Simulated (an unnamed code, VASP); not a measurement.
# ScB2Sb3 in VASP and in the unnamed code

File INCAR:

```
  PREC = Accurate
  ENCUT = 520
  EDIFF = 1E-7
  ISMEAR = 0
  SIGMA = 0.1
  LREAL = F
  LASPH = T
  NELM = 80
  ALGO = Fast
  ISIF = 2
  LWAVE = F
  LCHARG = T
  GGA = PE
  LELF = T
  LVHAR = T
  NBANDS = 25
```

File KPOINTS:

```
Automatic mesh
0
Gamma
  6 6 6
```

Contents of POSCAR:

```
ScB2Sb3
1.0
    2.8276333500      1.6325348800      4.6581604400
   -2.8276333500      1.6325348800      4.6581604400
    0.0000000000     -3.2650697500      4.6581604400
Sc B Sb
1 2 3
Direct
    0.0000000000      0.0000000000      0.0000000000
    0.3777274200      0.3777274200      0.3777274200
    0.6222725800      0.6222725800      0.6222725800
    0.0000000000      0.5000000000      0.0000000000
    0.0000000000      0.0000000000      0.5000000000
    0.5000000000      0.0000000000      0.0000000000
```

Input for the unnamed code:

```yaml
crystal:
  lattice:
    - [2.82763335, 1.63253488, 4.65816044]
    - [-2.82763335, 1.63253488, 4.65816044]
    - [0.0, -3.26506975, 4.65816044]
  atoms:
    - { symbol: Sc, position: [0.0, 0.0, 0.0] }
    - { symbol: B, position: [0.37772742, 0.37772742, 0.37772742] }
    - { symbol: B, position: [0.62227258, 0.62227258, 0.62227258] }
    - { symbol: Sb, position: [0.0, 0.5, 0.0] }
    - { symbol: Sb, position: [0.0, 0.0, 0.5] }
    - { symbol: Sb, position: [0.5, 0.0, 0.0] }
basis:
  ecutwfc: 420
kpoints:
  mp_grid: { grid: [6, 6, 6] }
hamiltonian:
  xc: pbe
scf:
  occupations: { method: gaussian, width: 0.1 }
  lower_state_search: "off"
output:
  forces: true
  stress: true
  eigenvalues: true
```

Change from the starting cell: species swapped into the Ho2AlFe3 type (R-3m, No. 166).

Alike in both runs: task single point; functional PBE; k mesh 6 × 6 × 6; occupations gaussian, width 0.1 eV; no spin polarisation.

|  | VASP | unnamed code |
| --- | --- | --- |
| version | VASP 6.6.1 | unnamed code |
| potentials or method | VASP PAW PBE potentials, release 64 (Sc_sv, B, Sb) | scalar-relativistic, plane waves, PAW |
| plane-wave cutoff (eV) | 520 | 420 |
| valence electrons in the cell | 32 | 62 |

The unnamed code gave:

* gap on the k mesh at the Fermi level (eV): none
* pressure (GPa): 7.8
* traceless stress, the component that is largest in VASP (GPa): -7.88
* rms of the force components (eV/Å): 0.066

Question: Which values does VASP return?

Answer: gap on the k mesh at the Fermi level (eV): none; pressure (GPa): 7.9; traceless stress, the component that is largest in VASP (GPa): -7.96; rms of the force components (eV/Å): 0.067.

Atom by atom the forces differ by 0.000 eV/Å (rms over components). A gap of «none» marks a metal or a gap that the smearing closes. VASP's potentials hold 32 valence electrons a cell and the unnamed code's 62, so a difference there can come from the potentials and not from the codes.

Spin-orbit coupling is off throughout.

Time and hardware:

|  | VASP | unnamed code |
| --- | --- | --- |
| wall time | not given | 8.6 s |
| run on | 1 core | 1 thread |
| processor | virtual AMD Turin | Intel Xeon at 2.7 GHz |
| launch command | `mpirun -np 1 vasp_std > vasp.out` | `dft run input.yaml --threads 1 --pin off --max-ram 2560MiB --backend cpu --events-out ev --progress --plain --runs-dir out` |

Each time is that of a single run on a shared host, so it is rough. A time includes anything else that the run computed. The unnamed code was a development build. These times show the scale of the cost.
